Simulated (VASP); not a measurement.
# ZnSe (ZnSe (110), 2 layers) in VASP: relaxation of the atoms with PBE

Aim: the relaxation of the atoms of ZnSe (ZnSe (110), 2 layers) with PBE.

Everything below comes from runs of VASP 6.6.1. Logs are shortened: lines on timing, memory, paths and dates and some standing lists are left out, and cuts for length are marked.

### 1 The cell of the first run

The cell holds a slab with vacuum, 4 atoms: a = 4.054 Å, b = 5.733 Å, c = 18.027 Å, α = 90.00°, β = 90.00°, γ = 90.00°.

### 2 Relaxation of the atoms, PBE

INCAR reads:

```
SYSTEM = ZnSe
  ALGO = Normal
  DIPOL = 0.5 0.5 0.500
  EDIFF = 1E-7
  EDIFFG = -0.01
  ENCUT = 450
  GGA = PE
  GGA_COMPAT = .FALSE.
  IBRION = 2
  IDIPOL = 3
  ISIF = 2
  ISMEAR = -1
  LASPH = .TRUE.
  LCHARG = .FALSE.
  LDIPOL = .TRUE.
  LREAL = .FALSE.
  LWAVE = .FALSE.
  NELM = 120
  NELMDL = -8
  NELMIN = 4
  NSW = 32
  PREC = Accurate
  SIGMA = 0.02
```

KPOINTS reads:

```
k-points
0
G
  6 5 1
  0 0 0
```

POSCAR reads:

```
ZnSe
1.0
    4.0536314784      0.0000000000      0.0000000000
    0.0000000000      5.7327006135      0.0000000000
    0.0000000000      0.0000000000     18.0268000000
Zn Se
2 2
Direct
    0.0000000000      0.8382787996      0.4821243092
    0.5000000000      0.3382806482      0.5178754392
    0.5000000000      0.6617203331      0.4338158128
    0.0000000000      0.1617202190      0.5661844388
```

Potentials or basis: VASP PAW PBE potentials, release 64 (Zn, Se).

Run with:

```bash
> cat potpaw_PBE.64/Zn/POTCAR potpaw_PBE.64/Se/POTCAR > POTCAR
> mpirun -np 1 vasp_std > vasp.out
```

OUTCAR:

```text
SYSTEM = ZnSe
   EDIFF = 1E-7
   EDIFFG = -0.01
   ENCUT = 450
   GGA = PE
   IBRION = 2
   ISIF = 2
   ISMEAR = -1
   LASPH = .TRUE.
   LREAL = .FALSE.
   NELM = 120
   NELMDL = -8
   NELMIN = 4
   NSW = 32
   PREC = Accurate

 ion  position               nearest neighbor table
   1  0.000  0.838  0.482-   4 2.39   3 2.43   3 2.43
   2  0.500  0.338  0.518-   3 2.39   4 2.43   4 2.43
   3  0.500  0.662  0.434-   2 2.39   1 2.43   1 2.43
   4  0.000  0.162  0.566-   1 2.39   2 2.43   2 2.43

  LATTYP: Found a simple orthorhombic cell.
 ALAT       =     4.0536314784
 B/A-ratio  =     1.4142135623
 C/A-ratio  =     4.4470742089

  Lattice vectors:

 A1 = (   4.0536314784,   0.0000000000,   0.0000000000)
 A2 = (   0.0000000000,   5.7327006135,   0.0000000000)
 A3 = (   0.0000000000,   0.0000000000,  18.0268000000)

Analysis of symmetry for initial positions (statically):
=====================================================================
 Subroutine PRICEL returns:
 Original cell was already a primitive cell.

 Routine SETGRP: Setting up the symmetry group for a
 simple orthorhombic supercell.

 Subroutine GETGRP returns: Found  4 space group operations
 (whereof  2 operations were pure point group operations)
 out of a pool of  8 trial point group operations.

The static configuration has the point symmetry C_1h.
 The point group associated with its full space group is C_2v.

Analysis of symmetry for dynamics (positions and initial velocities):
=====================================================================
 Subroutine PRICEL returns:
 Original cell was already a primitive cell.

 Routine SETGRP: Setting up the symmetry group for a
 simple orthorhombic supercell.

 Subroutine GETGRP returns: Found  4 space group operations
 (whereof  2 operations were pure point group operations)
 out of a pool of  8 trial point group operations.

The dynamic configuration has the point symmetry C_1h.
 The point group associated with its full space group is C_2v.

 Subroutine INISYM returns: Found  4 space group operations
 (whereof  2 operations are pure point group operations),
 and found     1 'primitive' translations

----------------------------------------------------------------------------------------

                                     Primitive cell

  volume of cell :     418.9114

  direct lattice vectors                    reciprocal lattice vectors
     4.053631478  0.000000000  0.000000000     0.246692381  0.000000000  0.000000000
     0.000000000  5.732700613  0.000000000     0.000000000  0.174437855  0.000000000
     0.000000000  0.000000000 18.026800000     0.000000000  0.000000000  0.055472962

  length of vectors
     4.053631478  5.732700613 18.026800000     0.246692381  0.174437855  0.055472962

  position of ions in fractional coordinates (direct lattice)
     0.000000000  0.838278800  0.482124309
     0.500000000  0.338280648  0.517875439
     0.500000000  0.661720333  0.433815813
     0.000000000  0.161720219  0.566184439

  ion indices of the primitive-cell ions
   primitive index   ion index
                 1           1
                 2           2
                 3           3
                 4           4

----------------------------------------------------------------------------------------

 KPOINTS: k-points

Automatic generation of k-mesh.
 Grid dimensions read from file:
 generate k-points for:    6    5    1

 Generating k-lattice:

  Cartesian coordinates                     Fractional coordinates (reciprocal lattice)
     0.041115397  0.000000000  0.000000000     0.166666667  0.000000000  0.000000000
     0.000000000  0.034887571  0.000000000     0.000000000  0.200000000  0.000000000
     0.000000000  0.000000000  0.055472962     0.000000000  0.000000000  1.000000000

  Length of vectors
     0.041115397  0.034887571  0.055472962

  Shift w.r.t. Gamma in fractional coordinates (k-lattice)
     0.000000000  0.000000000  0.000000000

 Subroutine IBZKPT returns following result:
 ===========================================

 Found     12 irreducible k-points:

 Following reciprocal coordinates:
            Coordinates               Weight
  0.000000  0.000000  0.000000      1.000000
  0.166667  0.000000  0.000000      2.000000
  0.333333  0.000000  0.000000      2.000000
  0.500000  0.000000  0.000000      1.000000
  0.000000  0.200000  0.000000      2.000000
  0.166667  0.200000  0.000000      4.000000
  0.333333  0.200000  0.000000      4.000000
  0.500000  0.200000  0.000000      2.000000
  0.000000  0.400000  0.000000      2.000000
  0.166667  0.400000  0.000000      4.000000
  0.333333  0.400000  0.000000      4.000000
  0.500000  0.400000  0.000000      2.000000
   k-points           NKPTS =     12   k-points in BZ     NKDIM =     12   number of bands    NBANDS=     22
   number of dos      NEDOS =    301   number of ions     NIONS =      4
   total plane-waves  NPLWV = 141120
   dimension x,y,z NGX =    28 NGY =   40 NGZ =  126
   dimension x,y,z NGXF=    56 NGYF=   80 NGZF=  252
   ions per type =               2   2
   NGX,Y,Z   is equivalent  to a cutoff of  11.48, 11.60, 11.62 a.u.
   NGXF,Y,Z  is equivalent  to a cutoff of  22.97, 23.20, 23.24 a.u.
 SYSTEM =  ZnSe
   PREC   = accura    normal or accurate (medium, high low for compatibility)
   ISTART =      0    job   : 0-new  1-cont  2-samecut
   ICHARG =      2    charge: 1-file 2-atom 10-const
   ISPIN  =      1    spin polarized calculation?
   LNONCOLLINEAR =      F non collinear calculations
   LSORBIT =      F    spin-orbit coupling
   LASPH  =      T    aspherical Exc in radial PAW
   ENCUT  =  450.0 eV  33.07 Ry    5.75 a.u.   7.01  9.92 31.18*2*pi/ulx,y,z
   NELM   =    120;   NELMIN=  4; NELMDL= -8     # of ELM steps
   EDIFF  = 0.1E-06   stopping-criterion for ELM
   LREAL  =      F    real-space projection
   EDIFFG = -.1E-01   stopping-criterion for IOM
   NSW    =     32    number of steps for IOM
   IBRION =      2    ionic relax: 0-MD 1-quasi-New 2-CG
   NFREE  =      1    steps in history (QN), initial steepest desc. (CG)
   ISIF   =      2    stress and relaxation
   ISYM   =      2    0-nonsym 1-usesym 2-fastsym
   POTIM  = 0.5000    time-step for ionic-motion
   TEBEG  =    0.0;   TEEND  =   0.0 temperature during run
   PSTRESS=    0.0 pullay stress
   NELECT =      36.0000    total number of electrons
   NUPDOWN=      -1.0000    fix difference up-down
   EMIN   =  10.00;   EMAX   =-10.00  energy-range for DOS
   EFERMI =   0.00;   METHOD = LEGACY
   ISMEAR =    -1;   SIGMA  =   0.02  broadening in eV -4-tet -1-fermi 0-gaus
   EFERMI_NEDOS =   21; number of points for ismear=-14 and -15
   IALGO  =     38    algorithm
   IMIX   =      4    mixing-type and parameters
     AMIX     =   0.40;   BMIX     =  1.00
     AMIX_MAG =   1.60;   BMIX_MAG =  1.00
  volume/ion in A,a.u.               =     104.73       706.74
  Fermi-wavevector in a.u.,A,eV,Ry     =   0.722440  1.365213  7.101141  0.521919
  Thomas-Fermi vector in A             =   1.812403
   LORBIT       =      0    0 simple, 1 ext, 2 COOP (PROOUT), +10 PAW based schemes
   GGA     = PE    functional components
   LHFCALC =     F    Hartree Fock is set to
   AEXX    =    0.0000 exact exchange contribution
   IVDW    =     0    specifies the selected vdW correction
   LEPSILON=     F    determine dielectric tensor
   LRPA    =     F    only Hartree local field effects (RPA)
 conjugate gradient relaxation of ions
 non-spin polarized calculation
  energy-cutoff  :      450.00
  volume of cell :      418.91
 maximum number of plane-waves:      9111
   NGX = 15   NGY = 19   NGZ = 63

 dipolmoment           0.000000      0.000000      0.000000 electrons x Angstroem

--------------------------------------- Ionic step        1  -------------------------------------------

 number of electron      36.0000036 magnetization

 Free energy of the ion-electron system (eV)
  ---------------------------------------------------
  ext. energy  EPLUGINS =         0.00000000
  ---------------------------------------------------
  free energy    TOTEN  =       -11.37840088 eV

  energy without entropy =      -11.37840088  energy(sigma->0) =      -11.37840088

------------------------ aborting loop because EDIFF is reached ----------------------------------------

  FORCE on cell =-STRESS in cart. coord.  units (eV):
  Direction    XX          YY          ZZ          XY          YZ          ZX
  --------------------------------------------------------------------------------------
  -------------------------------------------------------------------------------------
  Total       -1.3499382      0.1142868      0.0401325      0.0000000      0.0000000      0.0000000
  in kB       -5.1630020      0.4371036      0.1534915      0.0000000      0.0000000      0.0000000
  external PRESSURE =      -1.5241356 kB  Pullay stress =       0.0000000 kB
[... 61 lines left out ...]
  energy  without entropy=      -11.3785369870  energy(sigma->0) =      -11.37853699

--------------------------------------- Ionic step        3  -------------------------------------------

 number of electron      36.0000035 magnetization

 dipolmoment           0.000000      0.000000     -0.000014 electrons x Angstroem

 Free energy of the ion-electron system (eV)
  ---------------------------------------------------
  ext. energy  EPLUGINS =         0.00000000
  ---------------------------------------------------
  free energy    TOTEN  =       -11.37870661 eV

  energy without entropy =      -11.37870661  energy(sigma->0) =      -11.37870661

 E-fermi :  -3.8098     XC(G=0):  -2.7625

 val. band max:       -4.2384875999   @ k =   0.0000   0.0000   0.0000
 cond. band min:      -1.8447943068   @ k =   0.0000   0.0000   0.0000
 fundamental gap:      2.3936932931
 Fermi energy:        -3.8097665029

 k-point     1 :       0.0000    0.0000    0.0000
  band No.  band energies     occupation
      1     -16.5173      2.00000
      2     -15.9719      2.00000
      3     -10.5862      2.00000
      4     -10.4221      2.00000
      5     -10.4061      2.00000
      6     -10.3253      2.00000
[... 289 lines left out ...]
     21       0.3617      0.00000
     22       0.3618      0.00000

------------------------ aborting loop because EDIFF is reached ----------------------------------------

 vacuum level on the upper side and lower side of the slab       (xc-potential included)        -0.138        -0.138

  FORCE on cell =-STRESS in cart. coord.  units (eV):
  Direction    XX          YY          ZZ          XY          YZ          ZX
  --------------------------------------------------------------------------------------
  -------------------------------------------------------------------------------------
  Total       -1.4451966     -0.0279593     -0.0554825      0.0000000      0.0000000      0.0000000
  in kB       -5.5273295     -0.1069337     -0.2121997      0.0000000      0.0000000      0.0000000
  external PRESSURE =      -1.9488210 kB  Pullay stress =       0.0000000 kB

 VOLUME and BASIS-vectors are now :
 -----------------------------------------------------------------------------
  energy-cutoff  :      450.00
  volume of cell :      418.91
      direct lattice vectors                 reciprocal lattice vectors
     4.053631478  0.000000000  0.000000000     0.246692381  0.000000000  0.000000000
     0.000000000  5.732700613  0.000000000     0.000000000  0.174437855  0.000000000
     0.000000000  0.000000000 18.026800000     0.000000000  0.000000000  0.055472962
[... 10 lines left out ...]
  FREE ENERGIE OF THE ION-ELECTRON SYSTEM (eV)
  ---------------------------------------------------
  free  energy   TOTEN  =       -11.3787066133 eV

  energy  without entropy=      -11.3787066133  energy(sigma->0) =      -11.37870661

 reached required accuracy - stopping structural energy minimisation

 vacuum level on the upper side and lower side of the slab         1.463         1.463
```

It took 7.2 min on 1 thread of Intel Xeon 8259CL, shared host; peak memory 0.44 GiB.

What came out:

* Free energy: -11.3787 eV
* Energy gained by relaxing: 0.1 meV/atom
* Ionic steps: 3
* Largest force after relaxing: 0.009 eV/Å
* Band gap on the k mesh: 2.39 eV, direct

Forces on the atoms (eV/Å):
```
Zn   0.000  0.005  0.008
Zn   0.000  0.005 -0.008
Se   0.000 -0.005  0.001
Se   0.000 -0.005 -0.001
```

Step by step:
```tsv
step	energy change (eV)	largest force (eV/Å)	pressure (GPa)
1	0.0000	0.0396	-0.15
2	-0.0001	0.0292	-0.16
3	-0.0003	0.0091	-0.19
```

Final structure:
```xyz
4
Lattice="4.0536 0.0000 0.0000 0.0000 5.7327 0.0000 0.0000 0.0000 18.0268" Properties=species:S:1:pos:R:3 pbc="T T T"
Zn    0.0000    4.8052    8.6928
Zn    2.0268    1.9389    9.3340
Se    2.0268    3.7939    7.8128
Se    0.0000    0.9275   10.2140
```

Levels at points of the mesh, in eV from the valence-band top:
```
           k point  band 14  band 15  band 16  band 17  band 18  band 19  band 20  band 21  band 22
(0.00, 0.00, 0.00)    -2.51    -1.35    -1.20    -0.81     0.00     2.39     3.18     3.71     5.50
(0.50, 0.00, 0.00)    -3.91    -1.74    -1.74    -0.89    -0.89     3.48     3.48     4.32     4.32
```
